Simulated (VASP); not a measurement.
# W in VASP: single point with PBE

Aim: the single point of W with PBE.

Everything below comes from runs of VASP 6.6.1. Logs are shortened: lines on timing, memory, paths and dates and some standing lists are left out, and cuts for length are marked.

## Step 1: The cell of the first run

The cell holds a slab with vacuum, 3 atoms: a = 3.249 Å, b = 3.249 Å, c = 22.041 Å, α = 90.00°, β = 90.00°, γ = 90.00°.

## Step 2: Single point, PBE

File INCAR:

```
SYSTEM = W
PREC = Accurate ; ENCUT = 400
EDIFF = 1E-6 ; ISMEAR = 1
SIGMA = 0.1 ; LREAL = .False.
LASPH = .True. ; NELM = 120
ALGO = Normal ; ISIF = 2
LWAVE = .False. ; LCHARG = .False.
LDIPOL = .True. ; IDIPOL = 3
DIPOL = 0.5 0.5 0.638 ; GGA = PE
NBANDS = 28 ; GGA_COMPAT = .False.
NELMDL = -8
```

File KPOINTS:

```
regular mesh
0
Gamma
  10 10 1
  0 0 0
```

File POSCAR:

```
W
1.0
    3.2492474845      0.0000000000      0.0000000000
    0.0000000000      3.2492474845      0.0000000000
    0.0000000000      0.0000000000     22.0409148039
W
3
Direct
    0.5000000000      0.5000000000      0.5721483377
    0.0000000000      0.0000000000      0.6399262601
    0.5000000000      0.5000000000      0.7024662859
```

Potentials or basis: VASP PAW PBE potentials, release 64 (W_sv).

Started as:

```bash
$ cat potpaw_PBE.64/W_sv/POTCAR > POTCAR
$ mpirun -np 1 vasp_std > vasp.out
```

OUTCAR:

```text
SYSTEM = W
   PREC = Accurate
   ENCUT = 400
   EDIFF = 1E-6
   ISMEAR = 1
   LREAL = .False.
   LASPH = .True.
   NELM = 120
   ISIF = 2
   GGA = PE
   NELMDL = -8

 ion  position               nearest neighbor table
   1  0.500  0.500  0.572-   2 2.74   2 2.74   2 2.74   2 2.74   3 2.87
   2  0.000  0.000  0.640-   3 2.68   3 2.68   3 2.68   3 2.68   1 2.74   1 2.74   1 2.74   1 2.74

   3  0.500  0.500  0.702-   2 2.68   2 2.68   2 2.68   2 2.68   1 2.87

  LATTYP: Found a simple tetragonal cell.
 ALAT       =     3.2492474845
 C/A-ratio  =     6.7833905878

  Lattice vectors:

 A1 = (   3.2492474845,   0.0000000000,   0.0000000000)
 A2 = (   0.0000000000,   3.2492474845,   0.0000000000)
 A3 = (   0.0000000000,   0.0000000000,  22.0409148039)

Analysis of symmetry for initial positions (statically):
=====================================================================
 Subroutine PRICEL returns:
 Original cell was already a primitive cell.

 Routine SETGRP: Setting up the symmetry group for a
 simple tetragonal supercell.

 Subroutine GETGRP returns: Found  8 space group operations
 (whereof  8 operations were pure point group operations)
 out of a pool of 16 trial point group operations.

The static configuration has the point symmetry C_4v.

Analysis of symmetry for dynamics (positions and initial velocities):
=====================================================================
 Subroutine PRICEL returns:
 Original cell was already a primitive cell.

 Routine SETGRP: Setting up the symmetry group for a
 simple tetragonal supercell.

 Subroutine GETGRP returns: Found  8 space group operations
 (whereof  8 operations were pure point group operations)
 out of a pool of 16 trial point group operations.

The dynamic configuration has the point symmetry C_4v.

 Subroutine INISYM returns: Found  8 space group operations
 (whereof  8 operations are pure point group operations),
 and found     1 'primitive' translations

----------------------------------------------------------------------------------------

                                     Primitive cell

  volume of cell :     232.6994

  direct lattice vectors                    reciprocal lattice vectors
     3.249247485  0.000000000  0.000000000     0.307763568  0.000000000  0.000000000
     0.000000000  3.249247485  0.000000000     0.000000000  0.307763568  0.000000000
     0.000000000  0.000000000 22.040914804     0.000000000  0.000000000  0.045370168

  length of vectors
     3.249247485  3.249247485 22.040914804     0.307763568  0.307763568  0.045370168

  position of ions in fractional coordinates (direct lattice)
     0.500000000  0.500000000  0.572148338
     0.000000000  0.000000000  0.639926260
     0.500000000  0.500000000  0.702466286

  ion indices of the primitive-cell ions
   primitive index   ion index
                 1           1
                 2           2
                 3           3

----------------------------------------------------------------------------------------

 KPOINTS: regular mesh

Automatic generation of k-mesh.
 Grid dimensions read from file:
 generate k-points for:   10   10    1

 Generating k-lattice:

  Cartesian coordinates                     Fractional coordinates (reciprocal lattice)
     0.030776357  0.000000000  0.000000000     0.100000000  0.000000000  0.000000000
     0.000000000  0.030776357  0.000000000     0.000000000  0.100000000  0.000000000
     0.000000000  0.000000000  0.045370168     0.000000000  0.000000000  1.000000000

  Length of vectors
     0.030776357  0.030776357  0.045370168

  Shift w.r.t. Gamma in fractional coordinates (k-lattice)
     0.000000000  0.000000000  0.000000000

 Subroutine IBZKPT returns following result:
 ===========================================

 Found     21 irreducible k-points:

 Following reciprocal coordinates:
            Coordinates               Weight
  0.000000  0.000000  0.000000      1.000000
  0.100000  0.000000  0.000000      4.000000
  0.200000  0.000000  0.000000      4.000000
  0.300000  0.000000  0.000000      4.000000
  0.400000  0.000000  0.000000      4.000000
  0.500000  0.000000  0.000000      2.000000
[... 13 lines left out ...]
  0.500000  0.400000  0.000000      4.000000
  0.500000  0.500000  0.000000      1.000000
   k-points           NKPTS =     21   k-points in BZ     NKDIM =     21   number of bands    NBANDS=     28
   number of dos      NEDOS =    301   number of ions     NIONS =      3
   total plane-waves  NPLWV =  82944
   dimension x,y,z NGX =    24 NGY =   24 NGZ =  144
   dimension x,y,z NGXF=    48 NGYF=   48 NGZF=  288
   ions per type =               3
   NGX,Y,Z   is equivalent  to a cutoff of  12.28, 12.28, 10.86 a.u.
   NGXF,Y,Z  is equivalent  to a cutoff of  24.56, 24.56, 21.72 a.u.
 SYSTEM =  W
   PREC   = accura    normal or accurate (medium, high low for compatibility)
   ISTART =      0    job   : 0-new  1-cont  2-samecut
   ICHARG =      2    charge: 1-file 2-atom 10-const
   ISPIN  =      1    spin polarized calculation?
   LNONCOLLINEAR =      F non collinear calculations
   LSORBIT =      F    spin-orbit coupling
   LASPH  =      T    aspherical Exc in radial PAW
   ENCUT  =  400.0 eV  29.40 Ry    5.42 a.u.   5.30  5.30 35.94*2*pi/ulx,y,z
   NELM   =    120;   NELMIN=  2; NELMDL= -8     # of ELM steps
   EDIFF  = 0.1E-05   stopping-criterion for ELM
   LREAL  =      F    real-space projection
   EDIFFG = 0.1E-04   stopping-criterion for IOM
   NSW    =      0    number of steps for IOM
   IBRION =     -1    ionic relax: 0-MD 1-quasi-New 2-CG
   NFREE  =      0    steps in history (QN), initial steepest desc. (CG)
   ISIF   =      2    stress and relaxation
   ISYM   =      2    0-nonsym 1-usesym 2-fastsym
   POTIM  = 0.5000    time-step for ionic-motion
   TEBEG  =    0.0;   TEEND  =   0.0 temperature during run
   PSTRESS=    0.0 pullay stress
   NELECT =      42.0000    total number of electrons
   NUPDOWN=      -1.0000    fix difference up-down
   EMIN   =  10.00;   EMAX   =-10.00  energy-range for DOS
   EFERMI =   0.00;   METHOD = LEGACY
   ISMEAR =     1;   SIGMA  =   0.10  broadening in eV -4-tet -1-fermi 0-gaus
   EFERMI_NEDOS =   21; number of points for ismear=-14 and -15
   IALGO  =     38    algorithm
   IMIX   =      4    mixing-type and parameters
     AMIX     =   0.40;   BMIX     =  1.00
     AMIX_MAG =   1.60;   BMIX_MAG =  1.00
  volume/ion in A,a.u.               =      77.57       523.44
  Fermi-wavevector in a.u.,A,eV,Ry     =   0.925180  1.748337 11.646014  0.855958
  Thomas-Fermi vector in A             =   2.051006
   LORBIT       =      0    0 simple, 1 ext, 2 COOP (PROOUT), +10 PAW based schemes
   GGA     = PE    functional components
   LHFCALC =     F    Hartree Fock is set to
   AEXX    =    0.0000 exact exchange contribution
   IVDW    =     0    specifies the selected vdW correction
   LEPSILON=     F    determine dielectric tensor
   LRPA    =     F    only Hartree local field effects (RPA)
 non-spin polarized calculation
 Methfessel and Paxton  Order N= 1 SIGMA  =   0.10
  energy-cutoff  :      400.00
  volume of cell :      232.70
 maximum number of plane-waves:      4259
 NGX is ok and might be reduce to    24

 dipolmoment           0.000000      0.000000      0.004521 electrons x Angstroem

 number of electron      41.9999999 magnetization

 dipolmoment           0.000000      0.000000     -0.002857 electrons x Angstroem

 Free energy of the ion-electron system (eV)
  ---------------------------------------------------
  ext. energy  EPLUGINS =         0.00000000
  ---------------------------------------------------
  free energy    TOTEN  =       -33.32348337 eV

  energy without entropy =      -33.31666380  energy(sigma->0) =      -33.32121018

 E-fermi :  -0.7672     XC(G=0):  -3.8849

 val. band max:       -0.7727976226   @ k =   0.3000   0.1000   0.0000
 cond. band min:      -0.7620100938   @ k =   0.3000   0.3000   0.0000
 fundamental gap:      0.0107875287
 Fermi energy:        -0.7671528400

 k-point     1 :       0.0000    0.0000    0.0000
  band No.  band energies     occupation
      1     -74.9685      2.00000
      2     -74.8787      2.00000
      3     -74.7207      2.00000
      4     -39.4116      2.00000
      5     -39.3540      2.00000
      6     -39.3540      2.00000
[... 20 lines left out ...]
     27       1.9399      0.00000
     28       1.9400      0.00000

 k-point     2 :       0.1000    0.0000    0.0000
  band No.  band energies     occupation
      1     -74.9652      2.00000
      2     -74.8768      2.00000
      3     -74.7243      2.00000
      4     -39.4941      2.00000
      5     -39.3343      2.00000
      6     -39.3126      2.00000
[... 20 lines left out ...]
     27       1.6609      0.00000
     28       2.2446      0.00000

 k-point     3 :       0.2000    0.0000    0.0000
  band No.  band energies     occupation
      1     -74.9566      2.00000
      2     -74.8710      2.00000
      3     -74.7345      2.00000
      4     -39.5959      2.00000
      5     -39.3355      2.00000
      6     -39.2773      2.00000
[... 20 lines left out ...]
     27       1.3686      0.00000
     28       2.1653      0.00000

 k-point     4 :       0.3000    0.0000    0.0000
  band No.  band energies     occupation
      1     -74.9460      2.00000
      2     -74.8611      2.00000
      3     -74.7496      2.00000
      4     -39.6801      2.00000
      5     -39.3904      2.00000
      6     -39.1891      2.00000
[... 20 lines left out ...]
     27       1.2176     -0.00000
     28       2.4179      0.00000

 k-point     5 :       0.4000    0.0000    0.0000
  band No.  band energies     occupation
      1     -74.9377      2.00000
      2     -74.8489      2.00000
      3     -74.7658      2.00000
      4     -39.7348      2.00000
      5     -39.4451      2.00000
      6     -39.1305      2.00000
[... 20 lines left out ...]
     27       1.6823      0.00000
     28       2.5839      0.00000

 k-point     6 :       0.5000    0.0000    0.0000
  band No.  band energies     occupation
      1     -74.9346      2.00000
      2     -74.8422      2.00000
      3     -74.7740      2.00000
      4     -39.7536      2.00000
      5     -39.4669      2.00000
      6     -39.1208      2.00000
[... 370 lines left out ...]
      5     -39.5296      2.00000
      6     -39.2763      2.00000
[... 20 lines left out ...]
     27       2.3135      0.00000
     28       2.6409      0.00000

 k-point    19 :       0.4000    0.4000    0.0000
  band No.  band energies     occupation
      1     -74.9302      2.00000
      2     -74.8381      2.00000
      3     -74.7678      2.00000
      4     -39.6378      2.00000
      5     -39.6257      2.00000
      6     -39.3238      2.00000
[... 20 lines left out ...]
     27       2.0823      0.00000
     28       2.5143      0.00000

 k-point    20 :       0.5000    0.4000    0.0000
  band No.  band energies     occupation
      1     -74.9294      2.00000
      2     -74.8368      2.00000
      3     -74.7681      2.00000
      4     -39.6622      2.00000
      5     -39.6213      2.00000
      6     -39.3522      2.00000
[... 20 lines left out ...]
     27       2.3958      0.00000
     28       2.4815      0.00000

 k-point    21 :       0.5000    0.5000    0.0000
  band No.  band energies     occupation
      1     -74.9288      2.00000
      2     -74.8363      2.00000
      3     -74.7675      2.00000
      4     -39.6537      2.00000
      5     -39.6537      2.00000
      6     -39.3786      2.00000
[... 20 lines left out ...]
     27       2.0126      0.00000
     28       2.1494      0.00000

------------------------ aborting loop because EDIFF is reached ----------------------------------------

 vacuum level on the upper side and lower side of the slab       (xc-potential included)        -0.032         0.016

  FORCE on cell =-STRESS in cart. coord.  units (eV):
  Direction    XX          YY          ZZ          XY          YZ          ZX
  --------------------------------------------------------------------------------------
  -------------------------------------------------------------------------------------
  Total       -6.6438481     -6.6438481     -1.8585845      0.0000000     -0.0000000      0.0000000
  in kB      -45.7440989    -45.7440989    -12.7966916      0.0000000     -0.0000000      0.0000000
  external PRESSURE =     -34.7616298 kB  Pullay stress =       0.0000000 kB

 VOLUME and BASIS-vectors are now :
 -----------------------------------------------------------------------------
  energy-cutoff  :      400.00
  volume of cell :      232.70
      direct lattice vectors                 reciprocal lattice vectors
     3.249247485  0.000000000  0.000000000     0.307763568  0.000000000  0.000000000
     0.000000000  3.249247485  0.000000000     0.000000000  0.307763568  0.000000000
     0.000000000  0.000000000 22.040914804     0.000000000  0.000000000  0.045370168

 POSITION                                       TOTAL-FORCE (eV/Angst)
 -----------------------------------------------------------------------------------
      1.62462      1.62462     12.61067         0.000000     -0.000000      1.048443
      0.00000      0.00000     14.10456         0.000000      0.000000     -0.861345
      1.62462      1.62462     15.48300         0.000000     -0.000000     -0.187099
 -----------------------------------------------------------------------------------
    total drift:                                0.000000     -0.000000     -0.000286

  FREE ENERGIE OF THE ION-ELECTRON SYSTEM (eV)
  ---------------------------------------------------
  free  energy   TOTEN  =       -33.3234833719 eV

  energy  without entropy=      -33.3166637980  energy(sigma->0) =      -33.32121018

 vacuum level on the upper side and lower side of the slab         3.235         3.285
```

Run time: 3.9 min. Hardware: 1 thread of Intel Xeon 8481C, shared host; peak memory 0.28 GiB.

Results:

```
Free energy            : -33.3235 eV
Largest force          : 1.048 eV/Å
Band gap on the k mesh : zero (bands 21 and 22 overlap by 1.24 eV)
```

Forces on the atoms (eV/Å):
```
W    0.000  0.000  1.048
W    0.000  0.000 -0.861
W    0.000  0.000 -0.187
```

Levels at points of the mesh, in eV from the Fermi level:
```csv
k point,band 19,band 20,band 21,band 22,band 23,band 24
"(0.00, 0.00, 0.00)",-0.70,-0.70,-0.51,-0.26,-0.26,-0.09
"(0.50, 0.00, 0.00)",-1.89,-0.78,0.01,0.99,1.15,1.57
"(0.50, 0.50, 0.00)",-2.14,0.80,0.80,1.04,1.94,2.17
```

Caveat: spin-orbit coupling is left out, which moves the levels of the heavy elements.
